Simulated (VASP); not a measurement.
# BaRe2 (P6/mmm) in VASP: a series of runs

The runs below take BaRe2 through single point, with LDA, r2SCAN.

Program: VASP 6.6.1. These are calculated values, not measurements. Logs are shortened: lines on timing, memory, paths and dates and some standing lists are left out, and cuts for length are marked.

**1. The cell of the first run**

It takes space group P6/mmm (No. 191, hexagonal). Conventional cell: a = 4.112 Å, b = 4.112 Å, c = 5.346 Å, α = 90.00°, β = 90.00°, γ = 120.00°. Within 4.7 Å of Ba (site symmetry 6/mmm) lie 12 Re at 3.58 Å and 6 Ba at 4.11 Å. Re (site symmetry -6m2) has 3 Re at 2.37 Å within 3.1 Å.

**2. Single point, LDA**

INCAR

```
SYSTEM = BaRe2
  ALGO = Normal
  EDIFF = 1E-6
  ENCUT = 560
  GGA_COMPAT = .False.
  ISIF = 2
  ISMEAR = -5
  LASPH = .True.
  LCHARG = .False.
  LREAL = .False.
  LWAVE = .False.
  NBANDS = 27
  NELM = 120
  PREC = Accurate
  SIGMA = 0.1
```

KPOINTS

```
k-points
0
Gamma
  5 5 5
  0 0 0
```

POSCAR

```
BaRe2
1.0
    4.1124260592     -0.0000000026      0.0000000000
   -2.0562130274      3.5614654398      0.0000000000
    0.0000000000      0.0000000000      5.3458072452
Ba Re
1 2
Direct
    0.0000000000      0.0000000000      0.0000000000
    0.3333333333      0.6666666667      0.5000000000
    0.6666666667      0.3333333333      0.5000000000
```

Potentials or basis: VASP PAW LDA potentials, release 64 (Ba_sv, Re_sv_GW).

Launch:

```console
> cat potpaw_LDA.64/Ba_sv/POTCAR potpaw_LDA.64/Re_sv_GW/POTCAR > POTCAR
> mpirun -np 1 vasp_std > vasp.out
```

OUTCAR:

```text
SYSTEM = BaRe2
   EDIFF = 1E-6
   ENCUT = 560
   ISIF = 2
   ISMEAR = -5
   LASPH = .True.
   LREAL = .False.
   NELM = 120
   PREC = Accurate

 ion  position               nearest neighbor table
   1  0.000  0.000  0.000-   2 3.58   3 3.58   2 3.58   3 3.58   3 3.58   3 3.58   2 3.58   2 3.58
                             3 3.58   3 3.58   2 3.58   2 3.58
   2  0.333  0.667  0.500-   3 2.37   3 2.37   3 2.37   1 3.58   1 3.58   1 3.58   1 3.58   1 3.58
                             1 3.58
   3  0.667  0.333  0.500-   2 2.37   2 2.37   2 2.37   1 3.58   1 3.58   1 3.58   1 3.58   1 3.58
                             1 3.58

  LATTYP: Found a hexagonal cell.
 ALAT       =     4.1124260592
 C/A-ratio  =     1.2999157111

  Lattice vectors:

 A1 = (   4.1124260592,  -0.0000000026,   0.0000000000)
 A2 = (  -2.0562130274,   3.5614654398,   0.0000000000)
 A3 = (   0.0000000000,   0.0000000000,   5.3458072452)

Analysis of symmetry for initial positions (statically):
=====================================================================
 Subroutine PRICEL returns:
 Original cell was already a primitive cell.

 Routine SETGRP: Setting up the symmetry group for a
 hexagonal supercell.

 Subroutine GETGRP returns: Found 24 space group operations
 (whereof 24 operations were pure point group operations)
 out of a pool of 24 trial point group operations.

The static configuration has the point symmetry D_6h.

Analysis of symmetry for dynamics (positions and initial velocities):
=====================================================================
 Subroutine PRICEL returns:
 Original cell was already a primitive cell.

 Routine SETGRP: Setting up the symmetry group for a
 hexagonal supercell.

 Subroutine GETGRP returns: Found 24 space group operations
 (whereof 24 operations were pure point group operations)
 out of a pool of 24 trial point group operations.

The dynamic configuration has the point symmetry D_6h.

 Subroutine INISYM returns: Found 24 space group operations
 (whereof 24 operations are pure point group operations),
 and found     1 'primitive' translations

----------------------------------------------------------------------------------------

                                     Primitive cell

  volume of cell :      78.2961

  direct lattice vectors                    reciprocal lattice vectors
     4.112426059 -0.000000003  0.000000000     0.243165466  0.140391647  0.000000000
    -2.056213027  3.561465440  0.000000000     0.000000000  0.280783295  0.000000000
     0.000000000  0.000000000  5.345807245     0.000000000  0.000000000  0.187062487

  length of vectors
     4.112426059  4.112426059  5.345807245     0.280783295  0.280783295  0.187062487

  position of ions in fractional coordinates (direct lattice)
     0.000000000  0.000000000  0.000000000
     0.333333333  0.666666667  0.500000000
     0.666666667  0.333333333  0.500000000

  ion indices of the primitive-cell ions
   primitive index   ion index
                 1           1
                 2           2
                 3           3

----------------------------------------------------------------------------------------

 KPOINTS: k-points

Automatic generation of k-mesh.
 Grid dimensions read from file:
 generate k-points for:    5    5    5

 Generating k-lattice:

  Cartesian coordinates                     Fractional coordinates (reciprocal lattice)
     0.048633093  0.028078329  0.000000000     0.200000000  0.000000000  0.000000000
     0.000000000  0.056156659  0.000000000     0.000000000  0.200000000  0.000000000
     0.000000000  0.000000000  0.037412497     0.000000000  0.000000000  0.200000000

  Length of vectors
     0.056156659  0.056156659  0.037412497

  Shift w.r.t. Gamma in fractional coordinates (k-lattice)
     0.000000000  0.000000000  0.000000000

 TETIRR: Found    125 inequivalent tetrahedra from      750

 Subroutine IBZKPT returns following result:
 ===========================================

 Found     15 irreducible k-points:

 Following reciprocal coordinates:
            Coordinates               Weight
  0.000000  0.000000  0.000000      1.000000
  0.200000  0.000000  0.000000      6.000000
  0.400000 -0.000000  0.000000      6.000000
  0.200000  0.200000  0.000000      6.000000
  0.400000  0.200000  0.000000      6.000000
  0.000000  0.000000  0.200000      2.000000
  0.200000  0.000000  0.200000     12.000000
  0.400000 -0.000000  0.200000     12.000000
  0.200000  0.200000  0.200000     12.000000
  0.400000  0.200000  0.200000     12.000000
  0.000000  0.000000  0.400000      2.000000
  0.200000  0.000000  0.400000     12.000000
  0.400000 -0.000000  0.400000     12.000000
  0.200000  0.200000  0.400000     12.000000
  0.400000  0.200000  0.400000     12.000000
   k-points           NKPTS =     15   k-points in BZ     NKDIM =     15   number of bands    NBANDS=     27
   number of dos      NEDOS =    301   number of ions     NIONS =      3
   total plane-waves  NPLWV =  43008
   dimension x,y,z NGX =    32 NGY =   32 NGZ =   42
   dimension x,y,z NGXF=    64 NGYF=   64 NGZF=   84
   ions per type =               1   2
   NGX,Y,Z   is equivalent  to a cutoff of  12.94, 12.94, 13.06 a.u.
   NGXF,Y,Z  is equivalent  to a cutoff of  25.87, 25.87, 26.12 a.u.
 SYSTEM =  BaRe2
   PREC   = accura    normal or accurate (medium, high low for compatibility)
   ISTART =      0    job   : 0-new  1-cont  2-samecut
   ICHARG =      2    charge: 1-file 2-atom 10-const
   ISPIN  =      1    spin polarized calculation?
   LNONCOLLINEAR =      F non collinear calculations
   LSORBIT =      F    spin-orbit coupling
   LASPH  =      T    aspherical Exc in radial PAW
   ENCUT  =  560.0 eV  41.16 Ry    6.42 a.u.   7.94  7.94 10.31*2*pi/ulx,y,z
   NELM   =    120;   NELMIN=  2; NELMDL= -5     # of ELM steps
   EDIFF  = 0.1E-05   stopping-criterion for ELM
   LREAL  =      F    real-space projection
[... 7 lines left out ...]
   TEBEG  =    0.0;   TEEND  =   0.0 temperature during run
   PSTRESS=    0.0 pullay stress
   NELECT =      40.0000    total number of electrons
   NUPDOWN=      -1.0000    fix difference up-down
   EMIN   =  10.00;   EMAX   =-10.00  energy-range for DOS
   EFERMI =   0.00;   METHOD = LEGACY
   ISMEAR =    -5;   SIGMA  =   0.10  broadening in eV -4-tet -1-fermi 0-gaus
   EFERMI_NEDOS =   21; number of points for ismear=-14 and -15
   IALGO  =     38    algorithm
   IMIX   =      4    mixing-type and parameters
     AMIX     =   0.40;   BMIX     =  1.00
     AMIX_MAG =   1.60;   BMIX_MAG =  1.00
  volume/ion in A,a.u.               =      26.10       176.12
  Fermi-wavevector in a.u.,A,eV,Ry     =   1.308724  2.473130 23.303500  1.712759
  Thomas-Fermi vector in A             =   2.439372
   LORBIT       =      0    0 simple, 1 ext, 2 COOP (PROOUT), +10 PAW based schemes
   GGA     = CA    functional components
   LHFCALC =     F    Hartree Fock is set to
   AEXX    =    0.0000 exact exchange contribution
   IVDW    =     0    specifies the selected vdW correction
   LEPSILON=     F    determine dielectric tensor
   LRPA    =     F    only Hartree local field effects (RPA)
 non-spin polarized calculation
 Fermi weights with tetrahedron method with Bloechl corrections
  energy-cutoff  :      560.00
  volume of cell :       78.30
 maximum number of plane-waves:      2372
 NGX is ok and might be reduce to    32

 number of electron      39.9999997 magnetization

 Free energy of the ion-electron system (eV)
  ---------------------------------------------------
  ext. energy  EPLUGINS =         0.00000000
  ---------------------------------------------------
  free energy    TOTEN  =       -30.46911440 eV

  energy without entropy =      -30.46911440  energy(sigma->0) =      -30.46911440

 E-fermi :   5.4179     XC(G=0): -10.8809

 val. band max:        5.3540064260   @ k =   0.2000   0.0000   0.4000
 cond. band min:       5.3010420788   @ k =   0.4000  -0.0000   0.2000
 fundamental gap:     -0.0529643472
 Fermi energy:         5.4179084254

 k-point     1 :       0.0000    0.0000    0.0000
  band No.  band energies     occupation
      1     -73.9088      2.00000
      2     -73.5569      2.00000
      3     -36.7484      2.00000
      4     -36.7484      2.00000
      5     -35.8858      2.00000
      6     -35.4565      2.00000
[... 19 lines left out ...]
     26       8.6508      0.00000
     27       8.6508      0.00000

 k-point     2 :       0.2000    0.0000    0.0000
  band No.  band energies     occupation
      1     -73.8799      2.00000
      2     -73.5869      2.00000
      3     -36.7949      2.00000
      4     -36.6447      2.00000
      5     -35.8506      2.00000
      6     -35.4932      2.00000
[... 19 lines left out ...]
     26       9.3371      0.00000
     27       9.4742      0.00000

 k-point     3 :       0.4000   -0.0000    0.0000
  band No.  band energies     occupation
      1     -73.8125      2.00000
      2     -73.6567      2.00000
      3     -36.8646      2.00000
      4     -36.4280      2.00000
      5     -35.7682      2.00000
      6     -35.5783      2.00000
[... 19 lines left out ...]
     26      10.5230      0.00000
     27      10.7940      0.00000

 k-point     4 :       0.2000    0.2000    0.0000
  band No.  band energies     occupation
      1     -73.8294      2.00000
      2     -73.6394      2.00000
      3     -36.8733      2.00000
      4     -36.4357      2.00000
      5     -35.7891      2.00000
      6     -35.5572      2.00000
[... 19 lines left out ...]
     26       9.8644      0.00000
     27      10.1451      0.00000
[... 246 lines left out ...]
      4     -36.4279      2.00000
      5     -35.7683      2.00000
      6     -35.5782      2.00000
[... 19 lines left out ...]
     26       9.2390      0.00000
     27      10.4145      0.00000

 k-point    14 :       0.2000    0.2000    0.4000
  band No.  band energies     occupation
      1     -73.8292      2.00000
      2     -73.6394      2.00000
      3     -36.8731      2.00000
      4     -36.4355      2.00000
      5     -35.7889      2.00000
      6     -35.5572      2.00000
[... 19 lines left out ...]
     26       9.8120      0.00000
     27      10.7947      0.00000

 k-point    15 :       0.4000    0.2000    0.4000
  band No.  band energies     occupation
      1     -73.7711      2.00000
      2     -73.6986      2.00000
      3     -36.9234      2.00000
      4     -36.2054      2.00000
      5     -35.7575      2.00000
      6     -35.7177      2.00000
[... 19 lines left out ...]
     26       8.9457      0.00000
     27      11.1908      0.00000

------------------------ aborting loop because EDIFF is reached ----------------------------------------

  FORCE on cell =-STRESS in cart. coord.  units (eV):
  Direction    XX          YY          ZZ          XY          YZ          ZX
  --------------------------------------------------------------------------------------
  -------------------------------------------------------------------------------------
  Total        0.2324086      0.2324086      0.1893622     -0.0000000      0.0000000     -0.0000000
  in kB        4.7557888      4.7557888      3.8749295     -0.0000000      0.0000000     -0.0000000
  external PRESSURE =       4.4621690 kB  Pullay stress =       0.0000000 kB

 VOLUME and BASIS-vectors are now :
 -----------------------------------------------------------------------------
  energy-cutoff  :      560.00
  volume of cell :       78.30
      direct lattice vectors                 reciprocal lattice vectors
     4.112426059 -0.000000003  0.000000000     0.243165466  0.140391647  0.000000000
    -2.056213027  3.561465440  0.000000000     0.000000000  0.280783295  0.000000000
     0.000000000  0.000000000  5.345807245     0.000000000  0.000000000  0.187062487

 POSITION                                       TOTAL-FORCE (eV/Angst)
 -----------------------------------------------------------------------------------
      0.00000      0.00000      0.00000         0.000000      0.000000      0.000000
      0.00000      2.37431      2.67290        -0.000000      0.000000      0.000000
      2.05621      1.18716      2.67290         0.000000     -0.000000      0.000000
 -----------------------------------------------------------------------------------
    total drift:                                0.000000      0.000000     -0.000000

  FREE ENERGIE OF THE ION-ELECTRON SYSTEM (eV)
  ---------------------------------------------------
  free  energy   TOTEN  =       -30.4691144039 eV

  energy  without entropy=      -30.4691144039  energy(sigma->0) =      -30.46911440
```

It took 36 s on 1 thread of Intel Xeon Platinum 8259CL at 2.50GHz (Skylake/Cascade Lake), shared host; peak memory 0.19 GiB.

Results:

- Free energy: -30.4691 eV
- Pressure: 0.4 GPa
- Band gap on the k mesh: zero (bands 20 and 21 overlap by 1.14 eV)

Levels at points of the mesh, in eV from the Fermi level:
```
           k point  band 17  band 18  band 19  band 20  band 21  band 22  band 23  band 24
(0.00, 0.00, 0.00)    -1.42    -1.42    -0.89    -0.89     1.02     1.02     1.16     2.30
```

Caveat: spin-orbit coupling is left out, which moves the levels of the heavy elements; tetrahedron occupations give inexact forces and stress in metals.

**3. Single point, r2SCAN**

This run uses another cell than the first one, of 27.81 Å³/atom.

POSCAR

```
BaRe2
1.0
    4.1476141022     -0.0000000026      0.0000000000
   -2.0738070489      3.5919391789      0.0000000000
    0.0000000000      0.0000000000      5.6002836602
Ba Re
1 2
Direct
    0.0000000000      0.0000000000      0.0000000000
    0.3333333333      0.6666666667      0.5000000000
    0.6666666667      0.3333333333      0.5000000000
```

INCAR.step1

```
ALGO = Normal
EDIFF = 1E-5
ENCUT = 610
GGA = PE
GGA_COMPAT = False
ISMEAR = -5
LASPH = True
LCHARG = False
LREAL = False
LWAVE = True
NBANDS = 27
NELM = 120
PREC = Accurate
SIGMA = 0.1
```

INCAR.step2

```
ALGO = Normal
EDIFF = 1E-6
ENCUT = 610
GGA_COMPAT = False
ISIF = 2
ISMEAR = -5
ISTART = 1
LASPH = True
LCHARG = False
LMIXTAU = True
LREAL = False
LWAVE = False
METAGGA = R2SCAN
NBANDS = 27
NELM = 120
PREC = Accurate
SIGMA = 0.1
```

KPOINTS

```
k-points
0
Gamma
  5 5 5
```

Potentials or basis: VASP PAW PBE potentials, release 64 (Ba_sv, Re_sv_GW).

Launch:

```console
> cat potpaw_PBE.64/Ba_sv/POTCAR potpaw_PBE.64/Re_sv_GW/POTCAR > POTCAR
> cp INCAR.step1 INCAR
> mpirun -np 1 vasp_std > vasp.out
> cp INCAR.step2 INCAR
> mpirun -np 1 vasp_std > vasp.out
```

Run time: 3.3 min. Hardware: 1 thread of Intel Xeon Platinum 8259CL at 2.50GHz (Skylake/Cascade Lake), shared host; peak memory 0.28 GiB.

It converged, with:

```
Free energy            : -132.3771 eV
Pressure               : 0.2 GPa
Band gap on the k mesh : zero (bands 20 and 21 overlap by 1.33 eV)
```

Levels at points of the mesh, in eV from the Fermi level:
```
           k point  band 16  band 17  band 18  band 19  band 20  band 21  band 22  band 23  band 24  band 25
(0.00, 0.00, 0.00)    -2.21    -1.31    -1.31    -0.97    -0.97     1.29     1.30     1.30     1.73     2.34
```

Caveat: the PAW data sets were made with another functional, which shifts forces and pressure a little; spin-orbit coupling is left out, which moves the levels of the heavy elements; tetrahedron occupations give inexact forces and stress in metals.

**4. Single point, r2SCAN**

This run uses another cell than the first one, of 27.81 Å³/atom.

POSCAR

```
BaRe2
1.0
    4.1476139846     -0.0000000026      0.0000000000
   -2.0738069901      3.5919390771      0.0000000000
    0.0000000000      0.0000000000      5.6002833779
Ba Re
1 2
Direct
    0.0000000000      0.0000000000      0.0000000000
    0.3333333333      0.6666666667      0.5000000000
    0.6666666667      0.3333333333      0.5000000000
```

INCAR.step1

```
SYSTEM = BaRe2
PREC     = Accurate       ! precision mode
ENCUT    = 610            ! plane-wave cutoff, eV
ISMEAR   = -5             ! smearing method
SIGMA    = 0.1            ! smearing width, eV
LREAL    = .False.        ! projectors in reciprocal space
LASPH    = .True.         ! aspherical terms in the spheres
NELM     = 120            ! most SCF steps
NBANDS   = 27             ! bands
GGA      = PE             ! functional
ALGO     = Normal         ! electronic algorithm
EDIFF    = 1E-5           ! SCF threshold, eV
LWAVE    = .True.         ! write WAVECAR
LCHARG   = .False.        ! write CHGCAR
GGA_COMPAT= .False.
```

INCAR.step2

```
SYSTEM = BaRe2
PREC     = Accurate       ! precision mode
ENCUT    = 610            ! plane-wave cutoff, eV
EDIFF    = 1E-6           ! SCF threshold, eV
ISMEAR   = -5             ! smearing method
SIGMA    = 0.1            ! smearing width, eV
LREAL    = .False.        ! projectors in reciprocal space
LASPH    = .True.         ! aspherical terms in the spheres
NELM     = 120            ! most SCF steps
ALGO     = Normal         ! electronic algorithm
ISIF     = 2              ! what is computed and relaxed
LWAVE    = .False.        ! write WAVECAR
LCHARG   = .False.        ! write CHGCAR
METAGGA  = R2SCAN         ! meta-GGA
LMIXTAU  = .True.       
NBANDS   = 27             ! bands
ISTART   = 1            
GGA_COMPAT= .False.
```

KPOINTS

```
regular mesh
0
Gamma
  5 5 5
  0 0 0
```

Launch:

```console
> cat potpaw_PBE.64/Ba_sv/POTCAR potpaw_PBE.64/Re_sv_GW/POTCAR > POTCAR
> cp INCAR.step1 INCAR
> mpirun -np 1 vasp_std > vasp.out
> cp INCAR.step2 INCAR
> mpirun -np 1 vasp_std > vasp.out
```

Wall time 2.2 min (1 thread of AMD EPYC 9R45 (Zen 5), shared host); peak memory 0.25 GiB.

It converged, with:

| Property | Result |
| --- | --- |
| Free energy | -132.3771 eV |
| Pressure | 0.2 GPa |
| Band gap on the k mesh | zero (bands 20 and 21 overlap by 1.33 eV) |

Levels at points of the mesh, in eV from the Fermi level:
```tsv
k point	band 16	band 17	band 18	band 19	band 20	band 21	band 22	band 23	band 24	band 25
(0.00, 0.00, 0.00)	-2.21	-1.31	-1.31	-0.97	-0.97	1.29	1.30	1.30	1.73	2.34
```

Caveat: the PAW data sets were made with another functional, which shifts forces and pressure a little; spin-orbit coupling is left out, which moves the levels of the heavy elements; tetrahedron occupations give inexact forces and stress in metals.

The gap in the log of VASP goes by the Fermi energy; the results here count the filled bands.